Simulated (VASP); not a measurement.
# BeTe (R3m) in VASP: a series of runs

Runs on BeTe. Level: PBE. Tasks: single point.

Everything below comes from runs of VASP 6.6.1. Logs are shortened: lines on timing, memory, paths and dates and some standing lists are left out, and cuts for length are marked.

## 1. The cell of the first run

It takes space group R3m (No. 160, trigonal). The conventional cell has a = 3.880 Å, b = 3.880 Å, c = 9.914 Å, α = 90.00°, β = 90.00°, γ = 120.00°. Within 3.2 Å of Be (site symmetry 3m) lie 4 Te at 2.40 to 2.44 Å. Within 3.2 Å of Te (site symmetry 3m) lie 4 Be at 2.40 to 2.44 Å.

## 2. Single point, PBE (epitaxial 111 strain -3.0%)

INCAR reads:

```
SYSTEM = BeTe
PREC = Accurate
ENCUT = 520
EDIFF = 1E-6
ISMEAR = 0
SIGMA = 0.01
LREAL = .FALSE.
LASPH = .TRUE.
NELM = 60
ALGO = Normal
ISIF = 2
LWAVE = .FALSE.
LCHARG = .TRUE.
GGA = PE
LELF = .TRUE.
LVHAR = .TRUE.
NBANDS = 11
```

KPOINTS reads:

```
regular mesh
0
G
  4 4 4
  0 0 0
```

POSCAR reads:

```
BeTe
1.0
    0.0786808171      2.8224457338      2.8224457338
    2.8224457338      0.0786808171      2.8224457338
    2.8224457338      2.8224457338      0.0786808171
Be Te
1 1
Direct
    0.0016841411      0.0016841411      0.0016841411
    0.2483158589      0.2483158589      0.2483158589
```

Potentials or basis: VASP PAW PBE potentials, release 64 (Be, Te).

On the command line:

```sh
cat potpaw_PBE.64/Be/POTCAR potpaw_PBE.64/Te/POTCAR > POTCAR
mpirun -np 1 vasp_std > vasp.out
```

OUTCAR:

```text
SYSTEM = BeTe
   PREC = Accurate
   ENCUT = 520
   EDIFF = 1E-6
   ISMEAR = 0
   LREAL = .FALSE.
   LASPH = .TRUE.
   NELM = 60
   ISIF = 2
   GGA = PE

 ion  position               nearest neighbor table
   1  0.002  0.002  0.002-   2 2.40   2 2.40   2 2.40   2 2.44
   2  0.248  0.248  0.248-   1 2.40   1 2.40   1 2.40   1 2.44

  LATTYP: Found a trigonal (rhomboedric) cell.
 ALAT       =     3.9923164343
 COS(alpha) =     0.5276717905

  Lattice vectors:

 A1 = (   0.0786808171,   2.8224457338,   2.8224457338)
 A2 = (   2.8224457338,   0.0786808171,   2.8224457338)
 A3 = (   2.8224457338,   2.8224457338,   0.0786808171)

Analysis of symmetry for initial positions (statically):
=====================================================================
 Subroutine PRICEL returns:
 Original cell was already a primitive cell.

 Routine SETGRP: Setting up the symmetry group for a
 trigonal (rhombohedral) supercell.

 Subroutine GETGRP returns: Found  6 space group operations
 (whereof  6 operations were pure point group operations)
 out of a pool of 12 trial point group operations.

The static configuration has the point symmetry C_3v.

Analysis of symmetry for dynamics (positions and initial velocities):
=====================================================================
 Subroutine PRICEL returns:
 Original cell was already a primitive cell.

 Routine SETGRP: Setting up the symmetry group for a
 trigonal (rhombohedral) supercell.

 Subroutine GETGRP returns: Found  6 space group operations
 (whereof  6 operations were pure point group operations)
 out of a pool of 12 trial point group operations.

The dynamic configuration has the point symmetry C_3v.

 Subroutine INISYM returns: Found  6 space group operations
 (whereof  6 operations are pure point group operations),
 and found     1 'primitive' translations

----------------------------------------------------------------------------------------

                                     Primitive cell

  volume of cell :      43.0885

  direct lattice vectors                    reciprocal lattice vectors
     0.078680817  2.822445734  2.822445734    -0.184736454  0.179726257  0.179726257
     2.822445734  0.078680817  2.822445734     0.179726257 -0.184736454  0.179726257
     2.822445734  2.822445734  0.078680817     0.179726257  0.179726257 -0.184736454

  length of vectors
     3.992316434  3.992316434  3.992316434     0.314214278  0.314214278  0.314214278

  position of ions in fractional coordinates (direct lattice)
     0.001684141  0.001684141  0.001684141
     0.248315859  0.248315859  0.248315859

  ion indices of the primitive-cell ions
   primitive index   ion index
                 1           1
                 2           2

----------------------------------------------------------------------------------------

 KPOINTS: regular mesh

Automatic generation of k-mesh.
 Grid dimensions read from file:
 generate k-points for:    4    4    4

 Generating k-lattice:

  Cartesian coordinates                     Fractional coordinates (reciprocal lattice)
    -0.046184113  0.044931564  0.044931564     0.250000000  0.000000000  0.000000000
     0.044931564 -0.046184113  0.044931564     0.000000000  0.250000000  0.000000000
     0.044931564  0.044931564 -0.046184113     0.000000000  0.000000000  0.250000000

  Length of vectors
     0.078553569  0.078553569  0.078553569

  Shift w.r.t. Gamma in fractional coordinates (k-lattice)
     0.000000000  0.000000000  0.000000000

 Subroutine IBZKPT returns following result:
 ===========================================

 Found     13 irreducible k-points:

 Following reciprocal coordinates:
            Coordinates               Weight
  0.000000  0.000000  0.000000      1.000000
  0.250000  0.000000 -0.000000      6.000000
  0.500000  0.000000 -0.000000      3.000000
  0.250000  0.250000 -0.000000      6.000000
  0.500000  0.250000 -0.000000     12.000000
 -0.250000  0.250000  0.000000      6.000000
  0.500000  0.500000 -0.000000      3.000000
  0.250000  0.250000  0.250000      2.000000
  0.500000  0.250000  0.250000      6.000000
 -0.250000  0.250000  0.250000      6.000000
  0.500000  0.500000  0.250000      6.000000
 -0.250000  0.500000  0.250000      6.000000
  0.500000  0.500000  0.500000      1.000000
   k-points           NKPTS =     13   k-points in BZ     NKDIM =     13   number of bands    NBANDS=     11
   number of dos      NEDOS =    301   number of ions     NIONS =      2
   total plane-waves  NPLWV =  27000
   dimension x,y,z NGX =    30 NGY =   30 NGZ =   30
   dimension x,y,z NGXF=    60 NGYF=   60 NGZF=   60
   ions per type =               1   1
   NGX,Y,Z   is equivalent  to a cutoff of  12.49, 12.49, 12.49 a.u.
   NGXF,Y,Z  is equivalent  to a cutoff of  24.98, 24.98, 24.98 a.u.
 SYSTEM =  BeTe
   PREC   = accura    normal or accurate (medium, high low for compatibility)
   ISTART =      0    job   : 0-new  1-cont  2-samecut
[... 121 lines left out ...]
      1      -5.3146      2.00000
      2       0.5292      2.00000
      3       2.3994      2.00000
      4       3.2566      2.00000
      5       8.2821      0.00000
      6      11.3896      0.00000
      7      11.9879      0.00000
      8      12.5325      0.00000
      9      15.9046      0.00000
     10      17.3437      0.00000
     11      18.0481      0.00000

 k-point     6 :      -0.2500    0.2500    0.0000
  band No.  band energies     occupation
      1      -5.5977      2.00000
      2       0.9826      2.00000
      3       2.2369      2.00000
      4       4.1430      2.00000
      5       9.1392      0.00000
      6      10.8814      0.00000
      7      11.6616      0.00000
      8      12.2332      0.00000
      9      13.7842      0.00000
     10      15.8948      0.00000
     11      18.3025      0.00000

 k-point     7 :       0.5000    0.5000   -0.0000
  band No.  band energies     occupation
      1      -5.0360      2.00000
      2       0.2088      2.00000
      3       2.5872      2.00000
      4       2.9140      2.00000
      5       7.3520      0.00000
      6       8.1863      0.00000
      7      15.3391      0.00000
      8      15.4236      0.00000
      9      17.3361      0.00000
     10      18.6679      0.00000
     11      19.0253      0.00000

 k-point     8 :       0.2500    0.2500    0.2500
  band No.  band energies     occupation
      1      -6.4785      2.00000
      2       1.8947      2.00000
      3       5.0094      2.00000
      4       5.0094      2.00000
      5       9.2182      0.00000
      6      10.0954      0.00000
      7      10.0954      0.00000
      8      12.6079      0.00000
      9      14.6807      0.00000
     10      14.7217      0.00000
     11      14.7217      0.00000

 k-point     9 :       0.5000    0.2500    0.2500
  band No.  band energies     occupation
      1      -5.7053      2.00000
      2       1.0230      2.00000
      3       2.1732      2.00000
      4       4.3715      2.00000
      5       9.4106      0.00000
      6      11.1550      0.00000
      7      11.7900      0.00000
      8      12.5518      0.00000
      9      14.1561      0.00000
     10      15.1701      0.00000
     11      17.8498      0.00000

 k-point    10 :      -0.2500    0.2500    0.2500
  band No.  band energies     occupation
      1      -5.3076      2.00000
      2       0.4027      2.00000
      3       2.3809      2.00000
      4       3.5104      2.00000
      5       8.5516      0.00000
      6      10.6595      0.00000
      7      11.8873      0.00000
      8      12.3334      0.00000
      9      16.2445      0.00000
     10      17.8798      0.00000
     11      18.1195      0.00000

 k-point    11 :       0.5000    0.5000    0.2500
  band No.  band energies     occupation
      1      -5.4331      2.00000
      2       0.4780      2.00000
      3       2.4030      2.00000
      4       3.5897      2.00000
      5       8.6285      0.00000
      6      10.9248      0.00000
      7      12.5787      0.00000
      8      12.6201      0.00000
      9      15.8592      0.00000
     10      17.2084      0.00000
     11      18.0593      0.00000

 k-point    12 :      -0.2500    0.5000    0.2500
  band No.  band energies     occupation
      1      -4.9983      2.00000
      2       0.7768      2.00000
      3       1.6400      2.00000
      4       2.1445      2.00000
      5      10.6255      0.00000
      6      10.9717      0.00000
      7      11.3070      0.00000
      8      11.9670      0.00000
      9      16.5142      0.00000
     10      17.4403      0.00000
     11      18.5549      0.00000

 k-point    13 :       0.5000    0.5000    0.5000
  band No.  band energies     occupation
      1      -5.7270      2.00000
      2      -0.2872      2.00000
      3       4.5630      2.00000
      4       4.5630      2.00000
      5       9.0518      0.00000
      6      10.2647      0.00000
      7      10.2647      0.00000
      8      13.5265      0.00000
      9      16.4645      0.00000
     10      16.9951      0.00000
     11      16.9951      0.00000

------------------------ aborting loop because EDIFF is reached ----------------------------------------

  FORCE on cell =-STRESS in cart. coord.  units (eV):
  Direction    XX          YY          ZZ          XY          YZ          ZX
  --------------------------------------------------------------------------------------
  -------------------------------------------------------------------------------------
  Total        1.0856867      1.0856867      1.0856867     -0.4245671     -0.4245671     -0.4245671
  in kB       40.3695701     40.3695701     40.3695701    -15.7868681    -15.7868681    -15.7868681
  external PRESSURE =      40.3695701 kB  Pullay stress =       0.0000000 kB

 VOLUME and BASIS-vectors are now :
 -----------------------------------------------------------------------------
  energy-cutoff  :      520.00
  volume of cell :       43.09
      direct lattice vectors                 reciprocal lattice vectors
     0.078680817  2.822445734  2.822445734    -0.184736454  0.179726257  0.179726257
     2.822445734  0.078680817  2.822445734     0.179726257 -0.184736454  0.179726257
     2.822445734  2.822445734  0.078680817     0.179726257  0.179726257 -0.184736454

 POSITION                                       TOTAL-FORCE (eV/Angst)
 -----------------------------------------------------------------------------------
      0.00964      0.00964      0.00964         0.001340      0.001340      0.001340
      1.42125      1.42125      1.42125        -0.001340     -0.001340     -0.001340
 -----------------------------------------------------------------------------------
    total drift:                               -0.000024     -0.000024     -0.000024

  FREE ENERGIE OF THE ION-ELECTRON SYSTEM (eV)
  ---------------------------------------------------
  free  energy   TOTEN  =        -7.4980708154 eV

  energy  without entropy=       -7.4980708154  energy(sigma->0) =       -7.49807082
```

It took 7.8 s on 1 thread of Intel Xeon Platinum 8559C (Emerald Rapids), shared host; peak memory 0.16 GiB.

Results:

```yaml
Free_energy: -7.4981 eV
Pressure: 4.0 GPa
Band_gap_on_the_k_mesh: 1.69 eV (least direct gap 3.01 eV)
```

Forces on the atoms (eV/Å):
```
Be   0.001  0.001  0.001
Te  -0.001 -0.001 -0.001
```

Levels at points of the mesh, in eV from the valence-band top:
| k point | band 1 | band 2 | band 3 | band 4 | band 5 | band 6 | band 7 | band 8 |
| --- | --- | --- | --- | --- | --- | --- | --- | --- |
| (0.00, 0.00, 0.00) | -12.67 | -0.38 | 0.00 | 0.00 | 3.01 | 3.58 | 3.58 | 4.12 |
| (0.50, 0.00, 0.00) | -11.17 | -5.90 | -1.47 | -1.31 | 2.91 | 4.29 | 4.48 | 7.60 |
| (0.50, 0.50, 0.00) | -10.69 | -5.45 | -3.07 | -2.74 | 1.69 | 2.53 | 9.68 | 9.77 |
| (0.50, 0.50, 0.50) | -11.38 | -5.94 | -1.09 | -1.09 | 3.39 | 4.61 | 4.61 | 7.87 |

Caveat: the k points lie up to 0.49 Å⁻¹ apart; the cell differs from its parent crystal (epitaxial 111 strain -3.0%); spin-orbit coupling is left out, which moves the levels of the heavy elements. A k mesh can miss the band edges.

## 3. Single point, PBE (epitaxial 111 strain -2.0%)

INCAR reads:

```
ALGO = Normal
EDIFF = 1E-6
ENCUT = 520
GGA = PE
ISIF = 2
ISMEAR = 0
LASPH = T
LCHARG = T
LELF = T
LREAL = F
LVHAR = T
LWAVE = F
NBANDS = 11
NELM = 100
PREC = Accurate
SIGMA = 0.01
```

KPOINTS reads:

```
k-points
0
Gamma
  4 4 4
```

POSCAR reads:

```
BeTe
1.0
    0.0522978644      2.8243490173      2.8243490173
    2.8243490173      0.0522978644      2.8243490173
    2.8243490173      2.8243490173      0.0522978644
Be Te
1 1
Direct
    0.0010866165      0.0010866165      0.0010866165
    0.2489133835      0.2489133835      0.2489133835
```

Potentials or basis: VASP PAW PBE potentials, release 64 (Be, Te).

On the command line:

```sh
cat potpaw_PBE.64/Be/POTCAR potpaw_PBE.64/Te/POTCAR > POTCAR
mpirun -np 1 vasp_std > vasp.out
```

It used 5.1 s of CPU time on 1 thread of Intel(R) Xeon(R) Platinum 8559C (Emerald Rapids), with other jobs on the host.

The run converged. Its results:

```yaml
Free_energy: -7.5234 eV
Pressure: 2.9 GPa
Band_gap_on_the_k_mesh: 1.81 eV (least direct gap 3.23 eV)
```

Stress tensor (GPa, compression positive):
```
 2.85 -1.01 -1.01
-1.01  2.85 -1.01
-1.01 -1.01  2.85
```

Levels at points of the mesh, in eV from the valence-band top:
```tsv
k point	band 2	band 3	band 4	band 5	band 6	band 7
(0.00, 0.00, 0.00)	-0.24	0.00	0.00	3.23	3.59	3.59
(0.50, 0.00, 0.00)	-5.75	-1.34	-1.24	2.96	4.39	4.52
(0.50, 0.50, 0.00)	-5.31	-2.91	-2.69	1.81	2.57	9.67
(0.50, 0.50, 0.50)	-5.77	-1.10	-1.10	3.27	4.60	4.60
```

Caveat: the k points lie up to 0.49 Å⁻¹ apart; the cell differs from its parent crystal (epitaxial 111 strain -2.0%); spin-orbit coupling is left out, which moves the levels of the heavy elements. A k mesh can miss the band edges.

## 4. Single point, PBE (epitaxial 111 strain -1.0%)

INCAR reads:

```
PREC = Accurate ; ENCUT = 520
EDIFF = 1E-6 ; ISMEAR = 0
SIGMA = 0.01 ; LREAL = False
LASPH = True ; NELM = 100
ALGO = Normal ; ISIF = 2
LWAVE = False ; LCHARG = True
GGA = PE ; LELF = True
LVHAR = True ; NBANDS = 11
```

KPOINTS reads:

```
regular mesh
0
Gamma
  4 4 4
```

POSCAR reads:

```
BeTe
1.0
    0.0260618416      2.8263992308      2.8263992308
    2.8263992308      0.0260618416      2.8263992308
    2.8263992308      2.8263992308      0.0260618416
Be Te
1 1
Direct
    0.0005241536      0.0005241536      0.0005241536
    0.2494758464      0.2494758464      0.2494758464
```

On the command line:

```sh
cat potpaw_PBE.64/Be/POTCAR potpaw_PBE.64/Te/POTCAR > POTCAR
mpirun -np 1 vasp_std > vasp.out
```

Run time: 8.2 s. Hardware: 1 thread of Intel Xeon Platinum 8559C (Emerald Rapids), shared host; peak memory 0.16 GiB.

The run converged. Its results:

| Quantity | Value |
| --- | --- |
| Free energy | -7.5396 eV |
| Pressure | 1.8 GPa |
| Band gap on the k mesh | 1.91 eV (least direct gap 3.43 eV) |

Stress tensor (GPa, compression positive):
```
 1.77 -0.49 -0.49
-0.49  1.77 -0.49
-0.49 -0.49  1.77
```

Levels at points of the mesh, in eV from the valence-band top:
```
           k point  band 2  band 3  band 4  band 5  band 6  band 7
(0.00, 0.00, 0.00)   -0.11    0.00    0.00    3.43    3.60    3.60
(0.50, 0.00, 0.00)   -5.60   -1.22   -1.18    3.00    4.49    4.56
(0.50, 0.50, 0.00)   -5.17   -2.75   -2.64    1.91    2.62    9.65
(0.50, 0.50, 0.50)   -5.61   -1.11   -1.11    3.15    4.59    4.59
```

Caveat: the k points lie up to 0.49 Å⁻¹ apart; the cell differs from its parent crystal (epitaxial 111 strain -1.0%); spin-orbit coupling is left out, which moves the levels of the heavy elements.

## 5. Single point, PBE (epitaxial 111 strain -3.0%)

INCAR reads:

```
SYSTEM = BeTe
PREC = Accurate
ENCUT = 520
EDIFF = 1E-6
ISMEAR = -1
SIGMA = 0.02
LREAL = .FALSE.
LASPH = .TRUE.
NELM = 80
ALGO = Normal
ISIF = 2
LWAVE = .FALSE.
LCHARG = .FALSE.
GGA = PE
NBANDS = 11
```

KPOINTS reads:

```
Automatic mesh
0
G
  8 8 8
  0 0 0
```

POSCAR reads:

```
BeTe
1.0
    0.0786808171      2.8224457338      2.8224457338
    2.8224457338      0.0786808171      2.8224457338
    2.8224457338      2.8224457338      0.0786808171
Be Te
1 1
Direct
    0.0016841411      0.0016841411      0.0016841411
    0.2483158589      0.2483158589      0.2483158589
```

On the command line:

```sh
cat potpaw_PBE.64/Be/POTCAR potpaw_PBE.64/Te/POTCAR > POTCAR
mpirun -np 1 vasp_std > vasp.out
```

Wall time 17 s (1 thread of Intel Xeon Platinum 8559C (Emerald Rapids), shared host); peak memory 0.18 GiB.

Results (log left out):

| Property | Result |
| --- | --- |
| Free energy | -7.5817 eV |
| Pressure | 3.5 GPa |
| Largest force | 0.015 eV/Å |
| Band gap on the k mesh | 1.70 eV (least direct gap 3.02 eV) |

Forces in eV/Å, atoms in the order of the input:
```
Be   0.009  0.009  0.009
Te  -0.009 -0.009 -0.009
```

Stress tensor (GPa, compression positive):
```
 3.54 -1.57 -1.57
-1.57  3.54 -1.57
-1.57 -1.57  3.54
```

Levels at points of the mesh, in eV from the valence-band top:
| k point | band 1 | band 2 | band 3 | band 4 | band 5 | band 6 | band 7 | band 8 | band 9 |
| --- | --- | --- | --- | --- | --- | --- | --- | --- | --- |
| (0.00, 0.00, 0.00) | -12.67 | -0.38 | 0.00 | 0.00 | 3.02 | 3.59 | 3.59 | 4.12 | 8.27 |
| (0.50, 0.00, 0.00) | -11.18 | -5.89 | -1.47 | -1.31 | 2.92 | 4.31 | 4.49 | 7.61 | 10.59 |
| (0.50, 0.50, 0.00) | -10.70 | -5.44 | -3.06 | -2.74 | 1.70 | 2.54 | 9.69 | 9.77 | 11.69 |
| (0.50, 0.50, 0.50) | -11.39 | -5.94 | -1.09 | -1.09 | 3.40 | 4.62 | 4.62 | 7.88 | 10.81 |

Caveat: the cell differs from its parent crystal (epitaxial 111 strain -3.0%); the cell stands under pressure; spin-orbit coupling is left out, which moves the levels of the heavy elements.

## 6. Summary

| cell | k mesh | smearing | gap on the mesh (eV) | pressure (GPa) |
| --- | --- | --- | --- | --- |
| a = 3.992 Å, angles 58.2°, 2 atoms | 4 × 4 × 4 | gaussian 0.01 eV | 1.69 | 4.0 |
| a = 3.995 Å, angles 58.8°, 2 atoms | 4 × 4 × 4 | gaussian 0.01 eV | 1.81 | 2.9 |
| a = 3.997 Å, angles 59.4°, 2 atoms | 4 × 4 × 4 | gaussian 0.01 eV | 1.91 | 1.8 |
| a = 3.992 Å, angles 58.2°, 2 atoms | 8 × 8 × 8 | fermi-dirac 0.02 eV | 1.70 | 3.5 |

Alike in all rows: task single point; level PBE; potentials or basis VASP PAW PBE potentials, release 64 (Be, Te); no spin polarisation; cutoff (eV) 520.

Caveats: some runs use coarse meshes; spin-orbit coupling is left out, which moves the levels of the heavy elements; the cell stands under pressure (at least some runs).

Total energies depend on the potentials used, so only differences within one code and one set of settings carry meaning.
